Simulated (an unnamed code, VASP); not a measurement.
# SiTe in VASP and in the unnamed code

INCAR

```
SYSTEM = SiTe
PREC     = Accurate       ! precision mode
ENCUT    = 500            ! plane-wave cutoff, eV
EDIFF    = 1E-7           ! SCF threshold, eV
ISMEAR   = -1             ! smearing method
SIGMA    = 0.05           ! smearing width, eV
LREAL    = .FALSE.        ! projectors in reciprocal space
LASPH    = .TRUE.         ! aspherical terms in the spheres
NELM     = 120            ! most SCF steps
ALGO     = Normal         ! electronic algorithm
ISIF     = 3              ! what is computed and relaxed
LWAVE    = .FALSE.        ! write WAVECAR
LCHARG   = .FALSE.        ! write CHGCAR
GGA      = PS             ! functional
IBRION   = 2              ! ionic algorithm
NSW      = 60             ! ionic steps
EDIFFG   = -0.01          ! ionic threshold
GGA_COMPAT= .FALSE.      
NELMIN   = 4
```

File KPOINTS:

```
Automatic mesh
0
G
  8 8 6
  0 0 0
```

Contents of POSCAR:

```
SiTe
1.0
    3.7143358800      0.0000000000      0.0000000000
   -1.8571679400      3.2167092300      0.0000000000
    0.0000000000      0.0000000000      4.9763725600
Si Te
1 1
Direct
    0.0000000000      0.0000000000      0.5000000000
    0.0000000000      0.0000000000      0.0000000000
```

Contents of input.yaml:

```yaml
crystal:
  lattice:
    - [3.71433588, 0.0, 0.0]
    - [-1.85716794, 3.21670923, 0.0]
    - [0.0, 0.0, 4.97637256]
  atoms:
    - { symbol: Si, position: [0.0, 0.0, 0.5] }
    - { symbol: Te, position: [0.0, 0.0, 0.0] }
hamiltonian:
  xc: pbesol
  pseudopotentials: { kind: paw }
kpoints:
  mp_grid: { grid: [8, 8, 6] }
scf:
  occupations: { method: fermi_dirac, width: 0.05 }
output:
  forces: true
  stress: true
  eigenvalues: true
  write_density: true
  write_potential: true
  elf: true
  volumetric_format: npy
relax:
  f_tol: 0.01
  max_steps: 40
  cell: { stress_tol: 0.05 }
```

Alike in both runs: task relaxation of cell and atoms; functional PBEsol; k mesh 8 × 8 × 6; occupations fermi-dirac, width 0.05 eV; no spin polarisation.

```csv
,VASP,unnamed code
version,VASP 6.6.1,unnamed code
potentials or method,"VASP PAW PBE potentials, release 64 (Si, Te)",unnamed-code PAW
plane-wave cutoff (eV),500,420
valence electrons in the cell,10,20
```

The unnamed code gave:

* gap on the k mesh at the Fermi level, each at its own relaxed structure (eV): none
* relaxed volume (Å³/atom): 23.27
* relaxed cell length with the largest relative difference (Å): 5.488

Task: Which values does VASP return?

Result: gap on the k mesh at the Fermi level, each at its own relaxed structure (eV): none; relaxed volume (Å³/atom): 23.31; relaxed cell length with the largest relative difference (Å): 5.493.

VASP's potentials were made for PBE, not for PBEsol. A gap of «none» marks a metal or a gap that the smearing closes. VASP's potentials hold 10 valence electrons a cell and the unnamed code's 20, so a difference there can come from the potentials and not from the codes.

Neither program's run includes spin-orbit coupling. Noted on VASP's run: the volume moved by over 15 %. Noted on the unnamed code's run: the volume moved by over 15 %; the plane-wave basis is chosen anew once the cell has moved, so the energies of steps on either side of that aren't comparable.

How long it took:

- unnamed code: 19 s of wall time on 2 threads of an Intel Xeon at 2.5 GHz (Skylake/Cascade Lake), started by `dft run input.yaml --threads 2 --pin off --max-ram 5632MiB --backend cpu --events-out ev --progress --plain --runs-dir out`.

Each time is that of a single run on a shared host, so it is rough. The unnamed code's time covers its whole relaxation, of 8 steps. The unnamed code was a development build.
